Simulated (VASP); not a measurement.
**Au: relaxation of cell and atoms with PBEsol**

Crystal: Au.

```
Au
1.0
     0.00000    2.04000    2.04000
     2.04000    0.00000    2.04000
     2.04000    2.04000    0.00000
Au
1
Direct
  0.00000 0.00000 0.00000
```

```yaml
Program: VASP 6.6.1
Task: relaxation of cell and atoms
Functional: PBEsol
Potentials_or_basis: VASP PAW PBE potentials, release 64 (Au)
Cutoff: 500 eV
k_mesh: 18 × 18 × 18
Occupations: gaussian, width 0.1 eV
Spin: no spin polarisation
Dipole_correction: no
Further_INCAR_settings: ALGO = Normal; EDIFF = 1e-07; IBRION = 2; EDIFFG = -0.002; NSW = 100; ISIF = 3
```

```
Relaxed volume                        : 17.00 Å³/atom
Relaxed cell                          : a = 2.886 Å, b = 2.886 Å, c = 2.886 Å, α = 60.00°, β = 60.00°, γ = 60.00°
Space group after relaxing (to 0.1 Å) : Fm-3m (No. 225)
Energy gained by relaxing             : 0.0 meV/atom
Ionic steps                           : 3
Pressure after relaxing               : 0.0 GPa
Band gap on the k mesh                : zero (an odd number of electrons rules out a gap without spin polarisation)
```

Final structure:
```cif
data_structure
_symmetry_space_group_name_H-M 'P 1'
_symmetry_Int_Tables_number 1
_cell_length_a 2.8860
_cell_length_b 2.8860
_cell_length_c 2.8860
_cell_angle_alpha 60.000
_cell_angle_beta 60.000
_cell_angle_gamma 60.000
_cell_volume 17.00
loop_
_atom_site_label
_atom_site_type_symbol
_atom_site_fract_x
_atom_site_fract_y
_atom_site_fract_z
_atom_site_occupancy
Au1 Au 0.00000 0.00000 0.00000 1
```

Levels at points of the mesh, in eV from the Fermi level:
```tsv
k point	band 3	band 4	band 5	band 6	band 7	band 8	band 9
(0.00, 0.00, 0.00)	-4.66	-4.66	-3.12	-3.12	14.53	18.54	18.54
(0.50, 0.00, 0.00)	-4.70	-1.92	-1.92	-1.01	3.10	13.97	17.14
(0.50, 0.50, 0.00)	-1.96	-1.59	-1.59	0.98	5.79	9.99	9.99
```

Wall time 34 s on 1 thread of Intel Xeon 8481C, on a shared host, peak memory 0.17 GiB.

Caveat: the PAW data sets were made with another functional, which shifts forces and pressure a little; spin-orbit coupling is left out, which moves the levels of the heavy elements.
